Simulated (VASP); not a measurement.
**Te: single point with PBE**

Crystal: Te.

```
CELL_PARAMETERS angstrom
1.96010 -1.13167 3.20222
0.00000 2.26333 3.20222
-1.96010 -1.13167 3.20222
ATOMIC_POSITIONS crystal
Te 0.25000 0.25000 0.25000
Te 0.75000 0.75000 0.75000
```

This isn't the form of Te at room conditions, which is trigonal, of chains.

| Quantity | Value |
| --- | --- |
| Program | VASP 6.6.1 |
| Task | single point |
| Functional | PBE |
| Potentials or basis | VASP PAW PBE potentials, release 64 (Te) |
| Cutoff | 520 eV |
| k mesh | 12 × 12 × 12 |
| Occupations | fermi-dirac, width 0.05 eV |
| Spin | no spin polarisation |
| Dipole correction | no |
| Further INCAR settings | ALGO = Normal; EDIFF = 1e-07; NBANDS = 13 |

- Pressure: 56.4 GPa
- Band gap on the k mesh: zero (bands 6 and 7 overlap by 3.73 eV)

Levels at points of the mesh, in eV from the Fermi level:
```
           k point  band 4  band 5  band 6  band 7  band 8  band 9
(0.00, 0.00, 0.00)   -4.85   -4.85    1.50    1.50    1.50    2.72
(0.50, 0.00, 0.00)   -3.52   -3.52   -3.52   -1.91   -1.91    8.09
(0.50, 0.50, 0.00)   -7.42   -7.41   -0.61    4.36    4.36    7.48
(0.50, 0.50, 0.50)   -3.51   -3.51   -3.51   -1.91   -1.91    8.09
```

It took 43 s on 1 thread of Intel(R) Xeon(R) 6975P-C (Granite Rapids), on a shared host, peak memory 0.23 GiB.

Caveat: the cell stands under pressure; spin-orbit coupling is left out, which moves the levels of the heavy elements.
